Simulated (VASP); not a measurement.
Write the native input for VASP 6.6.1 that does the following.

| Property | Result |
| --- | --- |
| Task | single point |
| Functional | LDA |
| Potentials or basis | VASP PAW LDA potentials, release 64 (Cd, Te) |
| Cutoff | 500 eV |
| k mesh | 8 × 8 × 8 |
| Occupations | gaussian, width 0.02 eV |
| Spin | no spin polarisation |
| Dipole correction | no |
| Further INCAR settings | ALGO = Normal; EDIFF = 1e-06; NBANDS = 16 |

The structure of CdTe lies in POSCAR:

```
CdTe
1.0
    0.0000000000      3.2049166847      3.2049166847
    3.2049166847      0.0000000000      3.2049166847
    3.2049166847      3.2049166847      0.0000000000
Cd Te
1 1
Direct
    0.0000000000      0.0000000000      0.0000000000
    0.7500000000      0.7500000000      0.7500000000
```

The input as run:

INCAR

```
PREC = Accurate ; ENCUT = 500
EDIFF = 1E-6 ; ISMEAR = 0
SIGMA = 0.02 ; LREAL = False
LASPH = True ; NELM = 120
ALGO = Normal ; ISIF = 2
LWAVE = False ; LCHARG = False
NBANDS = 16 ; GGA_COMPAT = False
```

KPOINTS

```
regular mesh
0
Gamma
  8 8 8
```

Potentials or basis: VASP PAW LDA potentials, release 64 (Cd, Te).

Command:

```bash
$ cat potpaw_LDA.64/Cd/POTCAR potpaw_LDA.64/Te/POTCAR > POTCAR
$ mpirun -np 1 vasp_std > vasp.out
```

Results of the run:

```yaml
Pressure: 0.2 GPa
Band_gap_on_the_k_mesh: 0.65 eV
```

Caveat: semilocal functionals underestimate gaps, and a narrow one can read as zero; spin-orbit coupling is left out, which moves the levels of the heavy elements.

It took 32 s on 1 thread of Intel(R) Xeon(R) Processor (Emerald Rapids), on a shared host, peak memory 0.18 GiB.
